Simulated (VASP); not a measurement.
A run of VASP 6.6.1 is set up as follows.

INCAR

```
ALGO     = Normal         # electronic algorithm
EDIFF    = 1E-6           # SCF threshold, eV
ENCUT    = 500            # plane-wave cutoff, eV
GGA      = PS             # functional
GGA_COMPAT= F            
ISIF     = 2              # what is computed and relaxed
ISMEAR   = 0              # smearing method
LASPH    = T              # aspherical terms in the spheres
LCHARG   = T              # write CHGCAR
LELF     = T              # ELF
LREAL    = F              # projectors in reciprocal space
LVHAR    = T            
LWAVE    = F              # write WAVECAR
NBANDS   = 17             # bands
NELM     = 120            # most SCF steps
PREC     = Accurate       # precision mode
SIGMA    = 0.15           # smearing width, eV
```

KPOINTS

```
k-points
0
Gamma
  22 22 22
```

Contents of POSCAR:

```
Al2Ru
1.0
   -1.6074992485      1.6074992485      4.1483787927
    1.6074992485     -1.6074992485      4.1483787927
    1.6074992485      1.6074992485     -4.1483787927
Al Ru
2 1
Direct
    0.6590760825      0.6590760825      0.0000000000
    0.3409239175      0.3409239175      0.0000000000
    0.0000000000      0.0000000000      0.0000000000
```

Potentials or basis: VASP PAW PBE potentials, release 64 (Al, Ru_pv).

The run is started by

```console
$ cat potpaw_PBE.64/Al/POTCAR potpaw_PBE.64/Ru_pv/POTCAR > POTCAR
$ mpirun -np 1 vasp_std > vasp.out
```

(1) Predict the band gap on the k mesh.

(2) Estimate the pressure.

(3) Estimate the largest force.

Answers

(1) zero (bands 10 and 11 overlap by 0.39 eV).

(2) -6.7 GPa.

(3) 0.252 eV/Å.

Caveat: the stress differs along the axes, from -10 to -1 GPa; the PAW data sets were made with another functional, which shifts forces and pressure a little.

A run of the PBEsol single point behind this (3 atoms in its input) needed 7.8 min of wall time on one MPI rank of Intel Xeon. The host was shared with other jobs, which can slow a run.
